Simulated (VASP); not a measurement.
# C (P1) in VASP: single point with r2SCAN

Aim: the single point of C with r2SCAN.

Everything below comes from runs of VASP 6.6.1. Logs are shortened: lines on timing, memory, paths and dates and some standing lists are left out, and cuts for length are marked.

## Step 1: The cell of the first run

The typed cell holds 8 atoms: a = 4.207 Å, b = 4.207 Å, c = 4.207 Å, α = 109.47°, β = 109.47°, γ = 109.47°.

## Step 2: Single point, r2SCAN (atom 1 (C) moved +0.090 Å along Cartesian [1 1 0])

The input, POSCAR:

```
C
1.0
   -2.4291088834      2.4291088834      2.4291088834
    2.4291088834     -2.4291088834      2.4291088834
    2.4291088834      2.4291088834     -2.4291088834
C
8
Direct
    0.3385545370      0.0130993738      0.0261987475
    0.6745448368      0.6745448368      0.6745448368
    0.0000000000      0.3254551632      0.0000000000
    0.0000000000      0.0000000000      0.3254551632
    0.0000000000      0.6745448368      0.0000000000
    0.3254551632      0.3254551632      0.3254551632
    0.6745448368      0.0000000000      0.0000000000
    0.0000000000      0.0000000000      0.6745448368
```

The input, INCAR.step1:

```
PREC = Accurate ; ENCUT = 660
ISMEAR = 0 ; SIGMA = 0.05
LREAL = False ; LASPH = True
NELM = 120 ; NBANDS = 26
GGA = PE ; ALGO = Normal
EDIFF = 1E-5 ; LWAVE = True
LCHARG = False ; GGA_COMPAT = False
```

The input, INCAR.step2:

```
PREC = Accurate ; ENCUT = 660
EDIFF = 1E-6 ; ISMEAR = 0
SIGMA = 0.05 ; LREAL = False
LASPH = True ; NELM = 120
ALGO = Normal ; ISIF = 2
LWAVE = False ; LCHARG = False
METAGGA = R2SCAN ; LMIXTAU = True
NBANDS = 26 ; ISTART = 1
GGA_COMPAT = False
```

The input, KPOINTS:

```
regular mesh
0
Gamma
  8 8 8
```

Potentials or basis: VASP PAW PBE potentials, release 64 (C).

Run with:

```
$ cat potpaw_PBE.64/C/POTCAR > POTCAR
$ cp INCAR.step1 INCAR
$ mpirun -np 1 vasp_std > vasp.out
$ cp INCAR.step2 INCAR
$ mpirun -np 1 vasp_std > vasp.out
```

OUTCAR:

```text
PREC = Accurate
   ENCUT = 660
   EDIFF = 1E-6
   ISMEAR = 0
   LREAL = False
   LASPH = True
   NELM = 120
   ISIF = 2
   METAGGA = R2SCAN
   ISTART = 1

 ion  position               nearest neighbor table
   1  0.339  0.013  0.026-   7 1.47   6 1.52   5 1.58   8 1.65
   2  0.675  0.675  0.675-   6 1.47   5 1.58   7 1.58   8 1.58
   3  0.000  0.325  0.000-   5 1.47   6 1.58   7 1.58   8 1.58
   4  0.000  0.000  0.325-   8 1.47   6 1.58   7 1.58   5 1.58
   5  0.000  0.675  0.000-   3 1.47   2 1.58   4 1.58   1 1.58
   6  0.325  0.325  0.325-   2 1.47   1 1.52   3 1.58   4 1.58
   7  0.675  0.000  0.000-   1 1.47   2 1.58   3 1.58   4 1.58
   8  0.000  0.000  0.675-   4 1.47   3 1.58   2 1.58   1 1.65

  LATTYP: Found a body centered cubic cell.
 ALAT       =     4.8582177668

  Lattice vectors:

 A1 = (  -2.4291088834,   2.4291088834,   2.4291088834)
 A2 = (   2.4291088834,  -2.4291088834,   2.4291088834)
 A3 = (   2.4291088834,   2.4291088834,  -2.4291088834)

Analysis of symmetry for initial positions (statically):
=====================================================================
 Subroutine PRICEL returns:
 Original cell was already a primitive cell.

 Routine SETGRP: Setting up the symmetry group for a
 body centered cubic supercell.

 Subroutine GETGRP returns: Found  1 space group operations
 (whereof  1 operations were pure point group operations)
 out of a pool of 48 trial point group operations.

The static configuration has the point symmetry C_1 .

Analysis of symmetry for dynamics (positions and initial velocities):
=====================================================================
 Subroutine PRICEL returns:
 Original cell was already a primitive cell.

 Routine SETGRP: Setting up the symmetry group for a
 body centered cubic supercell.

 Subroutine GETGRP returns: Found  1 space group operations
 (whereof  1 operations were pure point group operations)
 out of a pool of 48 trial point group operations.

The dynamic configuration has the point symmetry C_1 .

 Subroutine INISYM returns: Found  1 space group operations
 (whereof  1 operations are pure point group operations),
 and found     1 'primitive' translations

----------------------------------------------------------------------------------------

                                     Primitive cell

  volume of cell :      57.3325

  direct lattice vectors                    reciprocal lattice vectors
    -2.429108883  2.429108883  2.429108883     0.000000000  0.205836800  0.205836800
     2.429108883 -2.429108883  2.429108883     0.205836800  0.000000000  0.205836800
     2.429108883  2.429108883 -2.429108883     0.205836800  0.205836800  0.000000000

  length of vectors
     4.207340003  4.207340003  4.207340003     0.291097195  0.291097195  0.291097195

  position of ions in fractional coordinates (direct lattice)
     0.338554537  0.013099374  0.026198747
     0.674544837  0.674544837  0.674544837
     0.000000000  0.325455163  0.000000000
     0.000000000  0.000000000  0.325455163
     0.000000000  0.674544837  0.000000000
     0.325455163  0.325455163  0.325455163
     0.674544837  0.000000000  0.000000000
     0.000000000  0.000000000  0.674544837

  ion indices of the primitive-cell ions
   primitive index   ion index
                 1           1
                 2           2
                 3           3
                 4           4
                 5           5
                 6           6
                 7           7
                 8           8

----------------------------------------------------------------------------------------

 KPOINTS: regular mesh

Automatic generation of k-mesh.
 Grid dimensions read from file:
 generate k-points for:    8    8    8

 Generating k-lattice:

  Cartesian coordinates                     Fractional coordinates (reciprocal lattice)
     0.000000000  0.025729600  0.025729600     0.125000000  0.000000000  0.000000000
     0.025729600  0.000000000  0.025729600     0.000000000  0.125000000  0.000000000
     0.025729600  0.025729600  0.000000000     0.000000000  0.000000000  0.125000000

  Length of vectors
     0.036387149  0.036387149  0.036387149

  Shift w.r.t. Gamma in fractional coordinates (k-lattice)
     0.000000000  0.000000000  0.000000000

 Subroutine IBZKPT returns following result:
 ===========================================

 Found    260 irreducible k-points:

 Following reciprocal coordinates:
            Coordinates               Weight
  0.000000  0.000000  0.000000      1.000000
  0.125000  0.000000  0.000000      2.000000
  0.000000  0.125000  0.000000      2.000000
  0.000000  0.000000  0.125000      2.000000
  0.125000  0.000000 -0.125000      2.000000
  0.125000 -0.125000  0.000000      2.000000
[... 16 lines left out ...]
  0.500000  0.000000  0.500000      1.000000
  0.500000  0.500000  0.000000      1.000000
 [... further k-points ...]
   k-points           NKPTS =    260   k-points in BZ     NKDIM =    260   number of bands    NBANDS=     26
   number of dos      NEDOS =    301   number of ions     NIONS =      8
   total plane-waves  NPLWV =  46656
   dimension x,y,z NGX =    36 NGY =   36 NGZ =   36
   dimension x,y,z NGXF=    72 NGYF=   72 NGZF=   72
   ions per type =               8
   NGX,Y,Z   is equivalent  to a cutoff of  14.22, 14.22, 14.22 a.u.
   NGXF,Y,Z  is equivalent  to a cutoff of  28.45, 28.45, 28.45 a.u.
 SYSTEM =  unknown system
   PREC   = accura    normal or accurate (medium, high low for compatibility)
   ISTART =      1    job   : 0-new  1-cont  2-samecut
   ICHARG =      0    charge: 1-file 2-atom 10-const
   ISPIN  =      1    spin polarized calculation?
   LNONCOLLINEAR =      F non collinear calculations
   LSORBIT =      F    spin-orbit coupling
   LASPH  =      T    aspherical Exc in radial PAW
   ENCUT  =  660.0 eV  48.51 Ry    6.96 a.u.   8.81  8.81  8.81*2*pi/ulx,y,z
   NELM   =    120;   NELMIN=  2; NELMDL=  0     # of ELM steps
   EDIFF  = 0.1E-05   stopping-criterion for ELM
   LREAL  =      F    real-space projection
   EDIFFG = 0.1E-04   stopping-criterion for IOM
   NSW    =      0    number of steps for IOM
   IBRION =     -1    ionic relax: 0-MD 1-quasi-New 2-CG
   NFREE  =      0    steps in history (QN), initial steepest desc. (CG)
   ISIF   =      2    stress and relaxation
   ISYM   =      2    0-nonsym 1-usesym 2-fastsym
   POTIM  = 0.5000    time-step for ionic-motion
   TEBEG  =    0.0;   TEEND  =   0.0 temperature during run
   PSTRESS=    0.0 pullay stress
   NELECT =      32.0000    total number of electrons
   NUPDOWN=      -1.0000    fix difference up-down
   EMIN   =  10.00;   EMAX   =-10.00  energy-range for DOS
   EFERMI =   0.00;   METHOD = LEGACY
   ISMEAR =     0;   SIGMA  =   0.05  broadening in eV -4-tet -1-fermi 0-gaus
   EFERMI_NEDOS =   21; number of points for ismear=-14 and -15
   IALGO  =     38    algorithm
   IMIX   =      4    mixing-type and parameters
     AMIX     =   0.40;   BMIX     =  1.00
     AMIX_MAG =   1.60;   BMIX_MAG =  1.00
  volume/ion in A,a.u.               =       7.17        48.36
  Fermi-wavevector in a.u.,A,eV,Ry     =   1.347901  2.547163 24.719552  1.816836
  Thomas-Fermi vector in A             =   2.475613
   LORBIT       =      0    0 simple, 1 ext, 2 COOP (PROOUT), +10 PAW based schemes
   METAGGA = R2SCAN    functional components
   LHFCALC =     F    Hartree Fock is set to
   AEXX    =    0.0000 exact exchange contribution
   IVDW    =     0    specifies the selected vdW correction
   LEPSILON=     F    determine dielectric tensor
   LRPA    =     F    only Hartree local field effects (RPA)
 non-spin polarized calculation
 Gauss-broadening in eV      SIGMA  =   0.05
  energy-cutoff  :      660.00
  volume of cell :       57.33
 maximum number of plane-waves:      2234
   NGX = 17   NGY = 17   NGZ = 17

 number of electron      32.0000001 magnetization

 Free energy of the ion-electron system (eV)
  ---------------------------------------------------
  ext. energy  EPLUGINS =         0.00000000
  ---------------------------------------------------
  free energy    TOTEN  =       -72.91799834 eV

  energy without entropy =      -72.91799834  energy(sigma->0) =      -72.91799834

 E-fermi :   7.1207     XC(G=0): -12.4575

 val. band max:        6.9070745653   @ k =   0.5000   0.5000   0.5000
 cond. band min:       9.6913820271   @ k =   0.1250   0.1250  -0.3750
 fundamental gap:      2.7843074618
 Fermi energy:         7.1206902648

 k-point     1 :       0.0000    0.0000    0.0000
  band No.  band energies     occupation
      1     -15.4693      2.00000
      2      -7.2572      2.00000
      3      -6.9696      2.00000
      4      -6.7378      2.00000
      5      -6.1528      2.00000
      6      -6.0712      2.00000
[... 18 lines left out ...]
     25      18.3470      0.00000
     26      18.5397      0.00000

 k-point     2 :       0.1250    0.0000    0.0000
  band No.  band energies     occupation
      1     -15.3636      2.00000
      2      -8.2188      2.00000
      3      -7.4753      2.00000
      4      -6.9235      2.00000
      5      -6.1308      2.00000
      6      -5.9232      2.00000
[... 18 lines left out ...]
     25      18.2369      0.00000
     26      18.4614      0.00000

 k-point     3 :       0.0000    0.1250    0.0000
  band No.  band energies     occupation
      1     -15.3638      2.00000
      2      -8.0881      2.00000
      3      -7.7604      2.00000
      4      -6.7256      2.00000
      5      -6.1724      2.00000
      6      -5.8177      2.00000
[... 572 lines left out ...]
 k-point    23 :       0.5000    0.0000    0.5000
  band No.  band energies     occupation
      1     -14.5450      2.00000
      2     -10.7338      2.00000
      3      -8.9576      2.00000
      4      -6.7431      2.00000
      5      -6.6706      2.00000
      6      -5.9325      2.00000
[... 18 lines left out ...]
     25      18.6986      0.00000
     26      19.1963      0.00000

 k-point    24 :       0.5000    0.5000    0.0000
  band No.  band energies     occupation
      1     -14.5288      2.00000
      2     -10.8353      2.00000
      3      -8.8582      2.00000
      4      -6.7299      2.00000
      5      -6.6399      2.00000
      6      -5.9963      2.00000
[... 18 lines left out ...]
     25      18.4907      0.00000
     26      19.1281      0.00000

 [... further k-points ...]
[... 5 lines left out ...]
  --------------------------------------------------------------------------------------
  -------------------------------------------------------------------------------------
  Total        1.8322096     -1.2421767      0.0338244     -0.1121105     -0.0234264      0.0343098
  in kB       51.2017494    -34.7130699      0.9452350     -3.1329684     -0.6546578      0.9587998
  external PRESSURE =       5.8113048 kB  Pullay stress =       0.0000000 kB

 VOLUME and BASIS-vectors are now :
 -----------------------------------------------------------------------------
  energy-cutoff  :      660.00
  volume of cell :       57.33
      direct lattice vectors                 reciprocal lattice vectors
    -2.429108883  2.429108883  2.429108883     0.000000000  0.205836800  0.205836800
     2.429108883 -2.429108883  2.429108883     0.205836800  0.000000000  0.205836800
     2.429108883  2.429108883 -2.429108883     0.205836800  0.205836800  0.000000000

 POSITION                                       TOTAL-FORCE (eV/Angst)
 -----------------------------------------------------------------------------------
     -0.72693      0.85421      0.79057        -2.376810     -1.781123     -0.002701
      1.63854      1.63854      1.63854         0.139536      0.129789      0.039683
      0.79057     -0.79057      0.79057         0.105403      0.070626      0.030577
      0.79057      0.79057     -0.79057         0.187190      0.176300     -0.106961
      1.63854     -1.63854      1.63854         0.194808      0.250290     -0.002618
      0.79057      0.79057      0.79057         1.003321      0.252670      0.057720
     -1.63854      1.63854      1.63854         0.532125      0.372868     -0.026678
      1.63854      1.63854     -1.63854         0.214428      0.528580      0.010978
 -----------------------------------------------------------------------------------
    total drift:                               -0.000001     -0.000019      0.000003

  FREE ENERGIE OF THE ION-ELECTRON SYSTEM (eV)
  ---------------------------------------------------
  free  energy   TOTEN  =       -72.9179983413 eV

  energy  without entropy=      -72.9179983413  energy(sigma->0) =      -72.91799834
```

Wall time 53 min (1 thread of Oxide Virtual Turin-like, shared host); peak memory 0.44 GiB.

What came out:

```yaml
Free_energy: -72.9180 eV
Pressure: 0.6 GPa
Largest_force: 2.970 eV/Å
Band_gap_on_the_k_mesh: 2.78 eV (least direct gap 3.79 eV)
```

Forces in eV/Å, atoms in the order of the input:
```
C   -2.377 -1.781 -0.003
C    0.140  0.130  0.040
C    0.105  0.071  0.031
C    0.187  0.176 -0.107
C    0.195  0.250 -0.003
C    1.003  0.253  0.058
C    0.532  0.373 -0.027
C    0.214  0.529  0.011
```

Stress tensor (GPa, compression positive):
```
 5.12 -0.31  0.10
-0.31 -3.47 -0.07
 0.10 -0.07  0.09
```

Caveat: the cell differs from its parent crystal (atom 1 (C) moved +0.090 Å along Cartesian [1 1 0]); the stress differs along the axes, from -3 to 5 GPa; the PAW data sets were made with another functional, which shifts forces and pressure a little.
